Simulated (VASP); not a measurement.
# H4Ru16CO in VASP: single point with PBE+D3(BJ)

Aim: the single point of H4Ru16CO with PBE+D3(BJ).

Everything below comes from runs of VASP 6.6.1. Logs are shortened: lines on timing, memory, paths and dates and some standing lists are left out, and cuts for length are marked.

## (1) The cell of the first run

The cell holds a slab with vacuum, 22 atoms: a = 5.395 Å, b = 5.395 Å, c = 27.089 Å, α = 90.00°, β = 90.00°, γ = 120.00°.

## (2) Single point, PBE+D3(BJ)

File INCAR:

```
  PREC = Accurate
  ENCUT = 520
  EDIFF = 1E-6
  ISMEAR = 0
  SIGMA = 0.1
  LREAL = False
  LASPH = True
  NELM = 120
  ALGO = Normal
  ISIF = 2
  LWAVE = False
  LCHARG = False
  LDIPOL = True
  IDIPOL = 3
  DIPOL = 0.5 0.5 0.474
  GGA = PE
  IVDW = 12
  NBANDS = 136
  GGA_COMPAT = False
  NELMDL = -8
```

File KPOINTS:

```
regular mesh
0
Gamma
  4 4 1
```

File POSCAR:

```
H4Ru16CO
1.0
    5.3951895498      0.0000000000      0.0000000000
   -2.6975947749      4.6723712083      0.0000000000
    0.0000000000      0.0000000000     27.0889269960
Ru C O H
16 1 1 4
Direct
    0.3333333333      0.1666666667      0.2953236206
    0.3333333333      0.6666666667      0.2953236206
    0.8333333333      0.1666666667      0.2953236206
    0.8333333333      0.6666666667      0.2953236206
    0.1666666667      0.3333333333      0.3740609216
    0.1666666667      0.8333333333      0.3740609216
    0.6666666667      0.3333333333      0.3740609216
    0.6666666667      0.8333333333      0.3740609216
    0.3334016936      0.1658421825      0.4524276180
    0.3324212671      0.6663462353      0.4537057276
    0.8336767256      0.1675396131      0.4535514156
    0.8336671240      0.6664130163      0.4531364171
    0.1664699984      0.3319508853      0.5291784319
    0.1662838818      0.8345532066      0.5292342071
    0.6655585923      0.3330574000      0.5290580065
    0.6676121225      0.8323241466      0.5309746944
    0.5066289254      0.6071802274      0.6452844835
    0.6479789008      0.8660995702      0.6163833886
    0.4864405441      0.6603974598      0.6837386800
    0.6420535623      0.5093074622      0.6432895409
    0.2943596675      0.4560459205      0.6298864486
    0.5150650332      0.9396522557      0.6112243017
```

Potentials or basis: VASP PAW PBE potentials, release 64 (Ru_pv, C, O, H).

On the command line:

```bash
> cat potpaw_PBE.64/Ru_pv/POTCAR potpaw_PBE.64/C/POTCAR potpaw_PBE.64/O/POTCAR potpaw_PBE.64/H/POTCAR > POTCAR
> mpirun -np 1 vasp_std > vasp.out
```

OUTCAR:

```text
PREC = Accurate
   ENCUT = 520
   EDIFF = 1E-6
   ISMEAR = 0
   LREAL = False
   LASPH = True
   NELM = 120
   ISIF = 2
   GGA = PE
   IVDW = 12
   NELMDL = -8
 IVDW          = 12

 ion  position               nearest neighbor table
   1  0.333  0.167  0.295-   5 2.64   6 2.64   7 2.64   4 2.70   2 2.70   2 2.70   4 2.70   3 2.70
                             3 2.70
   2  0.333  0.667  0.295-   6 2.64   5 2.64   8 2.64   3 2.70   1 2.70   1 2.70   3 2.70   4 2.70
                             4 2.70
   3  0.833  0.167  0.295-   7 2.64   8 2.64   5 2.64   4 2.70   2 2.70   4 2.70   2 2.70   1 2.70
                             1 2.70
   4  0.833  0.667  0.295-   8 2.64   7 2.64   6 2.64   3 2.70   1 2.70   3 2.70   1 2.70   2 2.70
                             2 2.70
   5  0.167  0.333  0.374-   9 2.64   1 2.64   2 2.64   3 2.64  11 2.66  10 2.66   8 2.70   6 2.70
                             6 2.70   8 2.70   7 2.70   7 2.70
   6  0.167  0.833  0.374-   9 2.63   2 2.64   1 2.64   4 2.64  12 2.65  10 2.66   7 2.70   5 2.70
                             5 2.70   7 2.70   8 2.70   8 2.70
   7  0.667  0.333  0.374-   9 2.63   3 2.64   4 2.64   1 2.64  12 2.65  11 2.66   8 2.70   6 2.70
                             8 2.70   6 2.70   5 2.70   5 2.70
   8  0.667  0.833  0.374-   4 2.64   3 2.64   2 2.64  12 2.65  11 2.66  10 2.66   7 2.70   5 2.70
                             7 2.70   5 2.70   6 2.70   6 2.70
   9  0.333  0.166  0.452-  15 2.59  14 2.59  13 2.60   6 2.63   7 2.63   5 2.64  10 2.69  11 2.69
                            12 2.70  12 2.70  11 2.70  10 2.70
  10  0.332  0.666  0.454-  13 2.57  14 2.57  16 2.61   6 2.66   5 2.66   8 2.66  11 2.69  12 2.69
                             9 2.69   9 2.70  12 2.70  11 2.70
  11  0.834  0.168  0.454-  15 2.57  13 2.57  16 2.62   7 2.66   5 2.66   8 2.66  10 2.69  12 2.69
                             9 2.69   9 2.70  12 2.70  10 2.70
  12  0.834  0.666  0.453-  15 2.58  14 2.58  16 2.62   6 2.65   7 2.65   8 2.65  10 2.69  11 2.69
                             9 2.70   9 2.70  11 2.70  10 2.70
  13  0.166  0.332  0.529-  11 2.57  10 2.57   9 2.60  14 2.68  15 2.69  16 2.69  16 2.70  15 2.71
                            14 2.71
  14  0.166  0.835  0.529-  10 2.57  12 2.58   9 2.59  13 2.68  16 2.68  15 2.69  15 2.70  16 2.71
                            13 2.71
  15  0.666  0.333  0.529-  11 2.57  12 2.58   9 2.59  16 2.69  13 2.69  14 2.69  14 2.70  13 2.71
                            16 2.71
  16  0.668  0.832  0.531-  18 2.33  10 2.61  12 2.62  11 2.62  14 2.68  15 2.69  13 2.69  13 2.70
                            15 2.71  14 2.71
  17  0.507  0.607  0.645-  20 1.10  19 1.10  21 1.10  18 1.44
  18  0.648  0.866  0.616-  22 0.99  17 1.44  16 2.33
  19  0.486  0.660  0.684-  17 1.10
  20  0.642  0.509  0.643-  17 1.10
  21  0.294  0.456  0.630-  17 1.10
  22  0.515  0.940  0.611-  18 0.99

  LATTYP: Found a hexagonal cell.
 ALAT       =     5.3951895498
 C/A-ratio  =     5.0209407373

  Lattice vectors:

 A1 = (   5.3951895498,   0.0000000000,   0.0000000000)
 A2 = (  -2.6975947749,   4.6723712083,   0.0000000000)
 A3 = (   0.0000000000,   0.0000000000,  27.0889269960)

Analysis of symmetry for initial positions (statically):
=====================================================================
 Subroutine PRICEL returns:
 Original cell was already a primitive cell.

 Routine SETGRP: Setting up the symmetry group for a
 hexagonal supercell.

 Subroutine GETGRP returns: Found  1 space group operations
 (whereof  1 operations were pure point group operations)
 out of a pool of 24 trial point group operations.

The static configuration has the point symmetry C_1 .

Analysis of symmetry for dynamics (positions and initial velocities):
=====================================================================
 Subroutine PRICEL returns:
 Original cell was already a primitive cell.

 Routine SETGRP: Setting up the symmetry group for a
 hexagonal supercell.

 Subroutine GETGRP returns: Found  1 space group operations
 (whereof  1 operations were pure point group operations)
 out of a pool of 24 trial point group operations.

The dynamic configuration has the point symmetry C_1 .

 Subroutine INISYM returns: Found  1 space group operations
 (whereof  1 operations are pure point group operations),
 and found     1 'primitive' translations

----------------------------------------------------------------------------------------

                                     Primitive cell

  volume of cell :     682.8666

  direct lattice vectors                    reciprocal lattice vectors
     5.395189550  0.000000000  0.000000000     0.185350300  0.107012045  0.000000000
    -2.697594775  4.672371208  0.000000000     0.000000000  0.214024091  0.000000000
     0.000000000  0.000000000 27.088926996     0.000000000  0.000000000  0.036915453

  length of vectors
     5.395189550  5.395189550 27.088926996     0.214024091  0.214024091  0.036915453

  position of ions in fractional coordinates (direct lattice)
     0.333333333  0.166666667  0.295323621
     0.333333333  0.666666667  0.295323621
     0.833333333  0.166666667  0.295323621
     0.833333333  0.666666667  0.295323621
     0.166666667  0.333333333  0.374060922
     0.166666667  0.833333333  0.374060922
[... 14 lines left out ...]
     0.294359667  0.456045921  0.629886449
     0.515065033  0.939652256  0.611224302

  ion indices of the primitive-cell ions
   primitive index   ion index
                 1           1
                 2           2
                 3           3
                 4           4
                 5           5
                 6           6
[... 14 lines left out ...]
                21          21
                22          22

----------------------------------------------------------------------------------------

 KPOINTS: regular mesh

Automatic generation of k-mesh.
 Grid dimensions read from file:
 generate k-points for:    4    4    1

 Generating k-lattice:

  Cartesian coordinates                     Fractional coordinates (reciprocal lattice)
     0.046337575  0.026753011  0.000000000     0.250000000  0.000000000  0.000000000
     0.000000000  0.053506023  0.000000000     0.000000000  0.250000000  0.000000000
     0.000000000  0.000000000  0.036915453     0.000000000  0.000000000  1.000000000

  Length of vectors
     0.053506023  0.053506023  0.036915453

  Shift w.r.t. Gamma in fractional coordinates (k-lattice)
     0.000000000  0.000000000  0.000000000

 Subroutine IBZKPT returns following result:
 ===========================================

 Found     10 irreducible k-points:

 Following reciprocal coordinates:
            Coordinates               Weight
  0.000000  0.000000  0.000000      1.000000
  0.250000  0.000000  0.000000      2.000000
  0.000000  0.250000  0.000000      2.000000
 -0.250000  0.250000  0.000000      2.000000
  0.500000  0.000000  0.000000      1.000000
  0.000000  0.500000  0.000000      1.000000
  0.500000  0.500000  0.000000      1.000000
  0.250000  0.250000  0.000000      2.000000
 -0.250000  0.500000  0.000000      2.000000
  0.500000  0.250000  0.000000      2.000000
   k-points           NKPTS =     10   k-points in BZ     NKDIM =     10   number of bands    NBANDS=    136
   number of dos      NEDOS =    301   number of ions     NIONS =     22
   total plane-waves  NPLWV = 336000
   dimension x,y,z NGX =    40 NGY =   40 NGZ =  210
   dimension x,y,z NGXF=    80 NGYF=   80 NGZF=  420
   ions per type =              16   1   1   4
   NGX,Y,Z   is equivalent  to a cutoff of  12.33, 12.33, 12.89 a.u.
   NGXF,Y,Z  is equivalent  to a cutoff of  24.65, 24.65, 25.78 a.u.
 SYSTEM =  unknown system
   PREC   = accura    normal or accurate (medium, high low for compatibility)
   ISTART =      0    job   : 0-new  1-cont  2-samecut
   ICHARG =      2    charge: 1-file 2-atom 10-const
   ISPIN  =      1    spin polarized calculation?
   LNONCOLLINEAR =      F non collinear calculations
   LSORBIT =      F    spin-orbit coupling
   LASPH  =      T    aspherical Exc in radial PAW
   ENCUT  =  520.0 eV  38.22 Ry    6.18 a.u.  10.03 10.03 50.37*2*pi/ulx,y,z
   NELM   =    120;   NELMIN=  2; NELMDL= -8     # of ELM steps
   EDIFF  = 0.1E-05   stopping-criterion for ELM
   LREAL  =      F    real-space projection
   EDIFFG = 0.1E-04   stopping-criterion for IOM
   NSW    =      0    number of steps for IOM
   IBRION =     -1    ionic relax: 0-MD 1-quasi-New 2-CG
   NFREE  =      0    steps in history (QN), initial steepest desc. (CG)
   ISIF   =      2    stress and relaxation
   ISYM   =      2    0-nonsym 1-usesym 2-fastsym
   POTIM  = 0.5000    time-step for ionic-motion
   TEBEG  =    0.0;   TEEND  =   0.0 temperature during run
   PSTRESS=    0.0 pullay stress
   NELECT =     238.0000    total number of electrons
   NUPDOWN=      -1.0000    fix difference up-down
   EMIN   =  10.00;   EMAX   =-10.00  energy-range for DOS
   EFERMI =   0.00;   METHOD = LEGACY
   ISMEAR =     0;   SIGMA  =   0.10  broadening in eV -4-tet -1-fermi 0-gaus
   EFERMI_NEDOS =   21; number of points for ismear=-14 and -15
   IALGO  =     38    algorithm
   IMIX   =      4    mixing-type and parameters
     AMIX     =   0.40;   BMIX     =  1.00
     AMIX_MAG =   1.60;   BMIX_MAG =  1.00
  volume/ion in A,a.u.               =      31.04       209.46
  Fermi-wavevector in a.u.,A,eV,Ry     =   1.152096  2.177145 18.059344  1.327324
  Thomas-Fermi vector in A             =   2.288749
   LORBIT       =      0    0 simple, 1 ext, 2 COOP (PROOUT), +10 PAW based schemes
   GGA     = PE    functional components
   LHFCALC =     F    Hartree Fock is set to
   AEXX    =    0.0000 exact exchange contribution
   IVDW    =    12    specifies the selected vdW correction
   LEPSILON=     F    determine dielectric tensor
   LRPA    =     F    only Hartree local field effects (RPA)
 non-spin polarized calculation
 Gauss-broadening in eV      SIGMA  =   0.10
  energy-cutoff  :      520.00
  volume of cell :      682.87
 maximum number of plane-waves:     18464
   NGX = 21   NGY = 21   NGZ =101

 dipolmoment           0.000000      0.000000      0.444736 electrons x Angstroem

 number of electron     238.0000038 magnetization

 dipolmoment           0.000000      0.000000     -0.256296 electrons x Angstroem

 Free energy of the ion-electron system (eV)
  ---------------------------------------------------
  ext. energy  EPLUGINS =         0.00000000
  ---------------------------------------------------
  free energy    TOTEN  =      -169.90402171 eV

  energy without entropy =     -169.76504036  energy(sigma->0) =     -169.83453103

 E-fermi :   1.6788     XC(G=0):  -5.7682

 val. band max:        1.6722734209   @ k =   0.5000   0.0000   0.0000
 cond. band min:       1.6971505904   @ k =   0.0000   0.2500   0.0000
 fundamental gap:      0.0248771695
 Fermi energy:         1.6788157680

 k-point     1 :       0.0000    0.0000    0.0000
  band No.  band energies     occupation
      1     -42.0142      2.00000
      2     -42.0086      2.00000
      3     -42.0006      2.00000
      4     -41.9785      2.00000
      5     -41.9380      2.00000
      6     -41.9231      2.00000
[... 123 lines left out ...]
    130       3.1163      0.00000
    131       3.1202      0.00000

 k-point     2 :       0.2500    0.0000    0.0000
  band No.  band energies     occupation
      1     -41.9495      2.00000
      2     -41.9478      2.00000
      3     -41.9378      2.00000
      4     -41.9051      2.00000
      5     -41.8827      2.00000
      6     -41.8721      2.00000
[... 1195 lines left out ...]
    130       2.5198      0.00000
    131       2.7203      0.00000
 [bands above 131 left out]

------------------------ aborting loop because EDIFF is reached ----------------------------------------

 vacuum level on the upper side and lower side of the slab       (xc-potential included)        -1.001         0.815

 Edisp (eV)   -7.85149

 E8    (eV) :    -3.6347

  FORCE on cell =-STRESS in cart. coord.  units (eV):
  Direction    XX          YY          ZZ          XY          YZ          ZX
  --------------------------------------------------------------------------------------
  -------------------------------------------------------------------------------------
  Total     -11.34410   -11.29200    -5.07325    -0.17522    -0.08128     0.03537
  in kB     -26.61612   -26.49389   -11.90313    -0.41111    -0.19071     0.08298
  external pressure =      -21.67 kB  Pullay stress =        0.00 kB

 VOLUME and BASIS-vectors are now :
 -----------------------------------------------------------------------------
  energy-cutoff  :      520.00
  volume of cell :      682.87
      direct lattice vectors                 reciprocal lattice vectors
     5.395189550  0.000000000  0.000000000     0.185350300  0.107012045  0.000000000
    -2.697594775  4.672371208  0.000000000     0.000000000  0.214024091  0.000000000
     0.000000000  0.000000000 27.088926996     0.000000000  0.000000000  0.036915453

 POSITION                                       TOTAL-FORCE (eV/Angst)
 -----------------------------------------------------------------------------------
      1.34880      0.77873      8.00000         0.003563     -0.005407      0.615100
     -0.00000      3.11491      8.00000        -0.033897     -0.007953      0.580951
      4.04639      0.77873      8.00000        -0.001380      0.028031      0.576083
      2.69759      3.11491      8.00000         0.031695     -0.012814      0.567589
      0.00000      1.55746     10.13291        -0.058228      0.038254     -0.590612
     -1.34880      3.89364     10.13291         0.018675     -0.072340     -0.647526
[... 14 lines left out ...]
      0.35790      2.13082     17.06295        -0.006966     -0.008950     -0.004111
      0.24407      4.39040     16.55741        -0.093296      0.068784     -0.028453
 -----------------------------------------------------------------------------------
    total drift:                                0.000410     -0.000183      0.000405

  FREE ENERGIE OF THE ION-ELECTRON SYSTEM (eV)
  ---------------------------------------------------
  free  energy   TOTEN  =      -177.7555091750 eV

  energy  without entropy=     -177.6165278237  energy(sigma->0) =     -177.68601850

 vacuum level on the upper side and lower side of the slab         4.788         6.635
```

It took 81 min on 1 thread of Oxide Virtual Turin-like, shared host; peak memory 1.1 GiB.

Results:

| Item | Value |
| --- | --- |
| Free energy | -177.7555 eV |
| Largest force | 0.652 eV/Å |
| Band gap on the k mesh | zero (bands 119 and 120 overlap by 1.20 eV) |
| Dispersion energy per atom | -0.357 eV |

Forces on the atoms (eV/Å):
```
Ru   0.004 -0.005  0.615
Ru  -0.034 -0.008  0.581
Ru  -0.001  0.028  0.576
Ru   0.032 -0.013  0.568
Ru  -0.058  0.038 -0.591
Ru   0.019 -0.072 -0.648
Ru   0.060  0.017 -0.628
Ru  -0.023  0.016 -0.495
Ru   0.001  0.000 -0.005
Ru   0.002  0.001 -0.005
Ru   0.000 -0.002 -0.007
Ru  -0.002  0.001 -0.009
Ru  -0.001  0.002  0.013
Ru   0.002  0.002  0.013
Ru  -0.001 -0.002  0.012
Ru   0.004  0.001  0.009
C    0.024 -0.072  0.041
O    0.067  0.017 -0.030
H   -0.001  0.001  0.021
H    0.007 -0.008  0.000
H   -0.007 -0.009 -0.004
H   -0.093  0.069 -0.028
```

The gap in the log of VASP goes by the Fermi energy; the results here count the filled bands.